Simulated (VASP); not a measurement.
# Ta (R-3m) in VASP: single point with LDA

Aim: the single point of Ta with LDA.

All numbers are computed with VASP 6.6.1; they aren't measurements. Logs are shortened: lines on timing, memory, paths and dates and some standing lists are left out, and cuts for length are marked.

### 1 The cell of the first run

The structure is trigonal, space group R-3m (No. 166). Conventional cell: a = 4.785 Å, b = 4.785 Å, c = 2.725 Å, α = 90.00°, β = 90.00°, γ = 120.00°. Ta (site symmetry -3m) has 14 Ta at 2.73 to 3.31 Å within 3.6 Å.

### 2 Single point, LDA

INCAR reads:

```
SYSTEM = Ta
ALGO = Fast
EDIFF = 1E-6
ENCUT = 520
GGA = CA
ISIF = 2
ISMEAR = 0
LASPH = .True.
LCHARG = .False.
LREAL = .False.
LWAVE = .False.
NBANDS = 12
NELM = 60
PREC = Accurate
SIGMA = 0.15
```

KPOINTS reads:

```
k-points
0
Gamma
  22 22 22
  0 0 0
```

POSCAR reads:

```
Ta
1.0
   -1.7311851792      1.6522386238      1.6522386238
    1.6522386238     -1.7311851792      1.6522386238
    1.6522386238      1.6522386238     -1.7311851792
Ta
1
Direct
    0.0000000000      0.0000000000      0.0000000000
```

Potentials or basis: VASP PAW LDA potentials, release 64 (Ta_pv).

Started as:

```console
$ cat potpaw_LDA.64/Ta_pv/POTCAR > POTCAR
$ mpirun -np 1 vasp_std > vasp.out
```

OUTCAR:

```text
SYSTEM = Ta
   EDIFF = 1E-6
   ENCUT = 520
   GGA = CA
   ISIF = 2
   ISMEAR = 0
   LASPH = .True.
   LREAL = .False.
   NELM = 60
   PREC = Accurate

 ion  position               nearest neighbor table
   1  0.000  0.000  0.000-

  LATTYP: Found a trigonal (rhomboedric) cell.
 ALAT       =     2.9080555470
 COS(alpha) =    -0.3536531715

  Lattice vectors:

 A1 = (  -1.7311851792,   1.6522386238,   1.6522386238)
 A2 = (   1.6522386238,  -1.7311851792,   1.6522386238)
 A3 = (   1.6522386238,   1.6522386238,  -1.7311851792)

Analysis of symmetry for initial positions (statically):
=====================================================================
 Subroutine PRICEL returns:
 Original cell was already a primitive cell.

 Routine SETGRP: Setting up the symmetry group for a
 trigonal (rhombohedral) supercell.

 Subroutine GETGRP returns: Found 12 space group operations
 (whereof 12 operations were pure point group operations)
 out of a pool of 12 trial point group operations.

The static configuration has the point symmetry D_3d.

Analysis of symmetry for dynamics (positions and initial velocities):
=====================================================================
 Subroutine PRICEL returns:
 Original cell was already a primitive cell.

 Routine SETGRP: Setting up the symmetry group for a
 trigonal (rhombohedral) supercell.

 Subroutine GETGRP returns: Found 12 space group operations
 (whereof 12 operations were pure point group operations)
 out of a pool of 12 trial point group operations.

The dynamic configuration has the point symmetry D_3d.

 Subroutine INISYM returns: Found 12 space group operations
 (whereof 12 operations are pure point group operations),
 and found     1 'primitive' translations

----------------------------------------------------------------------------------------

                                     Primitive cell

  volume of cell :      18.0104

  direct lattice vectors                    reciprocal lattice vectors
    -1.731185179  1.652238624  1.652238624     0.014830897  0.310389497  0.310389497
     1.652238624 -1.731185179  1.652238624     0.310389497  0.014830897  0.310389497
     1.652238624  1.652238624 -1.731185179     0.310389497  0.310389497  0.014830897

  length of vectors
     2.908055547  2.908055547  2.908055547     0.439207508  0.439207508  0.439207508

  position of ions in fractional coordinates (direct lattice)
     0.000000000  0.000000000  0.000000000

  ion indices of the primitive-cell ions
   primitive index   ion index
                 1           1

----------------------------------------------------------------------------------------

 KPOINTS: k-points

Automatic generation of k-mesh.
 Grid dimensions read from file:
 generate k-points for:   22   22   22

 Generating k-lattice:

  Cartesian coordinates                     Fractional coordinates (reciprocal lattice)
     0.000674132  0.014108613  0.014108613     0.045454545  0.000000000  0.000000000
     0.014108613  0.000674132  0.014108613     0.000000000  0.045454545  0.000000000
     0.014108613  0.014108613  0.000674132     0.000000000  0.000000000  0.045454545

  Length of vectors
     0.019963978  0.019963978  0.019963978

  Shift w.r.t. Gamma in fractional coordinates (k-lattice)
     0.000000000  0.000000000  0.000000000

 Subroutine IBZKPT returns following result:
 ===========================================

 Found   1024 irreducible k-points:

 Following reciprocal coordinates:
            Coordinates               Weight
  0.000000  0.000000  0.000000      1.000000
  0.045455  0.000000  0.000000      6.000000
  0.090909  0.000000  0.000000      6.000000
  0.136364  0.000000  0.000000      6.000000
  0.181818  0.000000  0.000000      6.000000
  0.227273  0.000000  0.000000      6.000000
[... 16 lines left out ...]
  0.500000  0.045455  0.000000     12.000000
 -0.454545  0.045455  0.000000     12.000000
 [... further k-points ...]
   k-points           NKPTS =   1024   k-points in BZ     NKDIM =   1024   number of bands    NBANDS=     12
   number of dos      NEDOS =    301   number of ions     NIONS =      1
   total plane-waves  NPLWV =  13824
   dimension x,y,z NGX =    24 NGY =   24 NGZ =   24
   dimension x,y,z NGXF=    48 NGYF=   48 NGZF=   48
   ions per type =               1
   NGX,Y,Z   is equivalent  to a cutoff of  13.72, 13.72, 13.72 a.u.
   NGXF,Y,Z  is equivalent  to a cutoff of  27.44, 27.44, 27.44 a.u.
 SYSTEM =  Ta
   PREC   = accura    normal or accurate (medium, high low for compatibility)
   ISTART =      0    job   : 0-new  1-cont  2-samecut
   ICHARG =      2    charge: 1-file 2-atom 10-const
   ISPIN  =      1    spin polarized calculation?
   LNONCOLLINEAR =      F non collinear calculations
   LSORBIT =      F    spin-orbit coupling
   LASPH  =      T    aspherical Exc in radial PAW
   ENCUT  =  520.0 eV  38.22 Ry    6.18 a.u.   5.41  5.41  5.41*2*pi/ulx,y,z
   NELM   =     60;   NELMIN=  2; NELMDL= -5     # of ELM steps
   EDIFF  = 0.1E-05   stopping-criterion for ELM
   LREAL  =      F    real-space projection
   EDIFFG = 0.1E-04   stopping-criterion for IOM
   NSW    =      0    number of steps for IOM
   IBRION =     -1    ionic relax: 0-MD 1-quasi-New 2-CG
   NFREE  =      0    steps in history (QN), initial steepest desc. (CG)
   ISIF   =      2    stress and relaxation
   ISYM   =      2    0-nonsym 1-usesym 2-fastsym
   POTIM  = 0.5000    time-step for ionic-motion
   TEBEG  =    0.0;   TEEND  =   0.0 temperature during run
   PSTRESS=    0.0 pullay stress
   NELECT =      11.0000    total number of electrons
   NUPDOWN=      -1.0000    fix difference up-down
   EMIN   =  10.00;   EMAX   =-10.00  energy-range for DOS
   EFERMI =   0.00;   METHOD = LEGACY
   ISMEAR =     0;   SIGMA  =   0.15  broadening in eV -4-tet -1-fermi 0-gaus
   EFERMI_NEDOS =   21; number of points for ismear=-14 and -15
   IALGO  =     68    algorithm
   IMIX   =      4    mixing-type and parameters
     AMIX     =   0.40;   BMIX     =  1.00
     AMIX_MAG =   1.60;   BMIX_MAG =  1.00
  volume/ion in A,a.u.               =      18.01       121.54
  Fermi-wavevector in a.u.,A,eV,Ry     =   1.388988  2.624806 26.249534  1.929286
  Thomas-Fermi vector in A             =   2.513061
   LORBIT       =      0    0 simple, 1 ext, 2 COOP (PROOUT), +10 PAW based schemes
   GGA     = CA    functional components
   LHFCALC =     F    Hartree Fock is set to
   AEXX    =    0.0000 exact exchange contribution
   IVDW    =     0    specifies the selected vdW correction
   LEPSILON=     F    determine dielectric tensor
   LRPA    =     F    only Hartree local field effects (RPA)
 non-spin polarized calculation
 RMM-DIIS sequential band-by-band and
 Gauss-broadening in eV      SIGMA  =   0.15
  energy-cutoff  :      520.00
  volume of cell :       18.01
 maximum number of plane-waves:       498
 NGX is ok and might be reduce to    24

 number of electron      10.9999999 magnetization

 Free energy of the ion-electron system (eV)
  ---------------------------------------------------
  ext. energy  EPLUGINS =         0.00000000
  ---------------------------------------------------
  free energy    TOTEN  =       -12.79473903 eV

  energy without entropy =      -12.77951143  energy(sigma->0) =      -12.78712523

 E-fermi :   5.4147     XC(G=0): -12.7898

 val. band max:        5.4123785105   @ k =  -0.2273  -0.3636   0.0455
 cond. band min:       5.4199370028   @ k =  -0.3636   0.0455   0.0455
 fundamental gap:      0.0075584922
 Fermi energy:         5.4146650241

 k-point     1 :       0.0000    0.0000    0.0000
  band No.  band energies     occupation
      1     -27.5725      2.00000
      2     -27.5725      2.00000
      3     -27.3001      2.00000
      4      -2.4347      2.00000
      5       5.3161      1.64730
      6       6.3278      0.00000
      7       6.3278      0.00000
      8       9.5133      0.00000
      9       9.5133      0.00000
     10      19.5953      0.00000
     11      20.9623      0.00000
     12      20.9623      0.00000

 k-point     2 :       0.0455    0.0000    0.0000
  band No.  band energies     occupation
      1     -27.5839      2.00000
      2     -27.5720      2.00000
      3     -27.3294      2.00000
      4      -2.3356      2.00000
      5       5.3933      1.15980
      6       6.2679      0.00000
      7       6.3655      0.00000
      8       9.3576      0.00000
      9       9.4860      0.00000
     10      19.7092      0.00000
     11      21.1408      0.00000
     12      21.2460      0.00000

 k-point     3 :       0.0909    0.0000    0.0000
  band No.  band energies     occupation
      1     -27.6203      2.00000
      2     -27.5705      2.00000
      3     -27.4110      2.00000
      4      -2.0458      2.00000
      5       5.5958      0.08775
      6       6.0960      0.00000
      7       6.4898      0.00000
      8       8.9701      0.00000
      9       9.4170      0.00000
     10      19.1083      0.00000
     11      20.0276      0.00000
     12      21.6553      0.00000
[... 286 lines left out ...]
 k-point    23 :       0.5000    0.0455    0.0000
  band No.  band energies     occupation
      1     -28.7543      2.00000
      2     -27.9435      2.00000
      3     -27.5576      2.00000
      4       1.1546      2.00000
      5       3.9337      2.00000
      6       7.3138      0.00000
      7       8.9004      0.00000
      8       9.8807      0.00000
      9      13.2380      0.00000
     10      17.2811      0.00000
     11      17.8592      0.00000
     12      19.1246      0.00000

 k-point    24 :      -0.4545    0.0455    0.0000
  band No.  band energies     occupation
      1     -28.6915      2.00000
      2     -27.9311      2.00000
      3     -27.5599      2.00000
      4       1.1577      2.00000
      5       4.0129      2.00000
      6       6.8379      0.00000
      7       9.0130      0.00000
      8       9.7897      0.00000
      9      12.6686      0.00000
     10      17.5661      0.00000
     11      18.1136      0.00000
     12      19.1277      0.00000

 [... further k-points ...]

------------------------ aborting loop because EDIFF is reached ----------------------------------------

  FORCE on cell =-STRESS in cart. coord.  units (eV):
  Direction    XX          YY          ZZ          XY          YZ          ZX
  --------------------------------------------------------------------------------------
  -------------------------------------------------------------------------------------
  Total       -0.8753153     -0.8753153     -0.8753153      0.2712327      0.2712327      0.2712327
  in kB      -77.8669136    -77.8669136    -77.8669136     24.1285040     24.1285040     24.1285040
  external PRESSURE =     -77.8669136 kB  Pullay stress =       0.0000000 kB

 VOLUME and BASIS-vectors are now :
 -----------------------------------------------------------------------------
  energy-cutoff  :      520.00
  volume of cell :       18.01
      direct lattice vectors                 reciprocal lattice vectors
    -1.731185179  1.652238624  1.652238624     0.014830897  0.310389497  0.310389497
     1.652238624 -1.731185179  1.652238624     0.310389497  0.014830897  0.310389497
     1.652238624  1.652238624 -1.731185179     0.310389497  0.310389497  0.014830897

 POSITION                                       TOTAL-FORCE (eV/Angst)
 -----------------------------------------------------------------------------------
      0.00000      0.00000      0.00000         0.000000     -0.000000     -0.000000
 -----------------------------------------------------------------------------------
    total drift:                               -0.000000      0.000000      0.000000

  FREE ENERGIE OF THE ION-ELECTRON SYSTEM (eV)
  ---------------------------------------------------
  free  energy   TOTEN  =       -12.7947390332 eV

  energy  without entropy=      -12.7795114253  energy(sigma->0) =      -12.78712523
```

Wall time 60 s (1 thread of Intel Xeon 6975P-C (Granite Rapids), shared host); peak memory 0.31 GiB.

What came out:

- Free energy: -12.7947 eV
- Pressure: -7.8 GPa
- Band gap on the k mesh: zero (an odd number of electrons rules out a gap without spin polarisation)

Stress tensor (GPa, compression positive):
```
-7.79  2.41  2.41
 2.41 -7.79  2.41
 2.41  2.41 -7.79
```

Levels at points of the mesh, in eV from the Fermi level:
```
           k point  band 4  band 5  band 6  band 7  band 8  band 9
(0.00, 0.00, 0.00)   -7.85   -0.10    0.91    0.91    4.10    4.10
(0.50, 0.00, 0.00)   -4.33   -1.50    2.13    3.49    4.37    7.84
(0.50, 0.50, 0.00)   -4.44   -1.76    1.36    4.24    5.21    7.42
(0.50, 0.50, 0.50)   -3.84   -3.84    6.26    6.26    7.69    8.50
```

Caveat: the cell stands under tension; spin-orbit coupling is left out, which moves the levels of the heavy elements.
